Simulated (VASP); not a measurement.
Wanted: the native input for a VASP 6.6.1 run.

| Quantity | Value |
| --- | --- |
| Task | single point |
| Functional | r2SCAN |
| Potentials or basis | VASP PAW PBE potentials, release 64 (Pt) |
| Cutoff | 520 eV |
| k mesh | 13 × 13 × 1 |
| Occupations | fermi-dirac, width 0.1 eV |
| Spin | no spin polarisation |
| Dipole correction | yes |
| Further INCAR settings | ALGO = Normal; EDIFF = 1e-06; NBANDS = 33 |

System: Pt, a slab with vacuum.

```
Pt
1.0
     2.78713    0.00000    0.00000
     0.00000    2.78713    0.00000
     0.00000    0.00000   20.75690
Pt
5
Cartesian
  0.0000 0.0000 6.5000
  1.3936 1.3936 8.4201
  0.0000 0.0000 10.3784
  1.3936 1.3936 12.3368
  0.0000 0.0000 14.2569
```

These files were run (other wordings do the same):

POSCAR

```
Pt
1.0
    2.7871309958      0.0000000000      0.0000000000
    0.0000000000      2.7871309958      0.0000000000
    0.0000000000      0.0000000000     20.7569000000
Pt
5
Direct
    0.0000000000      0.0000000000      0.3131489720
    0.5000000000      0.5000000000      0.4056528636
    0.0000000000      0.0000000000      0.4999999983
    0.5000000000      0.5000000000      0.5943471352
    0.0000000000      0.0000000000      0.6868510280
```

INCAR.step1

```
  PREC = Accurate
  ENCUT = 520
  ISMEAR = -1
  SIGMA = 0.1
  LREAL = False
  LASPH = True
  NELM = 80
  LDIPOL = True
  IDIPOL = 3
  DIPOL = 0.5 0.5 0.500
  NBANDS = 33
  GGA = PE
  ALGO = Normal
  EDIFF = 1E-4
  LWAVE = True
  LCHARG = False
```

INCAR.step2

```
  PREC = Accurate
  ENCUT = 520
  EDIFF = 1E-6
  ISMEAR = -1
  SIGMA = 0.1
  LREAL = False
  LASPH = True
  NELM = 80
  ALGO = Normal
  ISIF = 2
  LWAVE = False
  LCHARG = False
  LDIPOL = True
  IDIPOL = 3
  DIPOL = 0.5 0.5 0.500
  METAGGA = R2SCAN
  LMIXTAU = True
  NBANDS = 33
  ISTART = 1
```

KPOINTS

```
regular mesh
0
Gamma
  13 13 1
```

Potentials or basis: VASP PAW PBE potentials, release 64 (Pt).

Run with:

```bash
$ cat potpaw_PBE.64/Pt/POTCAR > POTCAR
$ cp INCAR.step1 INCAR
$ mpirun -np 1 vasp_std > vasp.out
$ cp INCAR.step2 INCAR
$ mpirun -np 1 vasp_std > vasp.out
```

Results of the run:

```yaml
Largest_force: 0.034 eV/Å
Band_gap_on_the_k_mesh: zero (bands 25 and 26 overlap by 1.43 eV)
```

Caveat: the PAW data sets were made with another functional, which shifts forces and pressure a little; spin-orbit coupling is left out, which moves the levels of the heavy elements.

Wall time 10 min on 1 thread of AMD EPYC 7R13 Processor (Zen 3), with other jobs on the host, peak memory 0.34 GiB.
